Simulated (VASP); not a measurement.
Input of a VASP 6.6.1 run:

Contents of INCAR:

```
SYSTEM = ZnO
  ALGO = Normal
  DIPOL = 0.5 0.5 0.500
  EDIFF = 1E-6
  ENCUT = 520
  GGA = PE
  GGA_COMPAT = .False.
  IDIPOL = 3
  ISIF = 2
  ISMEAR = 0
  IVDW = 12
  LASPH = .True.
  LCHARG = .False.
  LDIPOL = .True.
  LREAL = .False.
  LWAVE = .False.
  NBANDS = 16
  NELM = 120
  NELMDL = -8
  PREC = Accurate
  SIGMA = 0.02
```

File KPOINTS:

```
k-points
0
Gamma
  9 9 1
  0 0 0
```

The input POSCAR:

```
ZnO
1.0
    3.3610000000      0.0000000000      0.0000000000
   -1.6805000000      2.9107113821      0.0000000000
    0.0000000000      0.0000000000     28.0000000000
Zn O
1 1
Direct
    0.3333333333      0.6666666667      0.5076607143
    0.6666666667      0.3333333333      0.4923392857
```

Potentials or basis: VASP PAW PBE potentials, release 64 (Zn, O).

The run is started by

```console
$ cat potpaw_PBE.64/Zn/POTCAR potpaw_PBE.64/O/POTCAR > POTCAR
$ mpirun -np 1 vasp_std > vasp.out
```

(1) What does it give for the band gap on the k mesh?

(2) Estimate the dispersion energy per atom.

(3) What does it give for the largest force?

## Answers

(1) 1.47 eV.

(2) -0.077 eV.

(3) 1.553 eV/Å.

The PBE+D3(BJ) single point behind this (2 atoms in its input) took 1.8 min (wall time) on one MPI rank of Intel Xeon 8481C. The host was shared, so the time is rough.
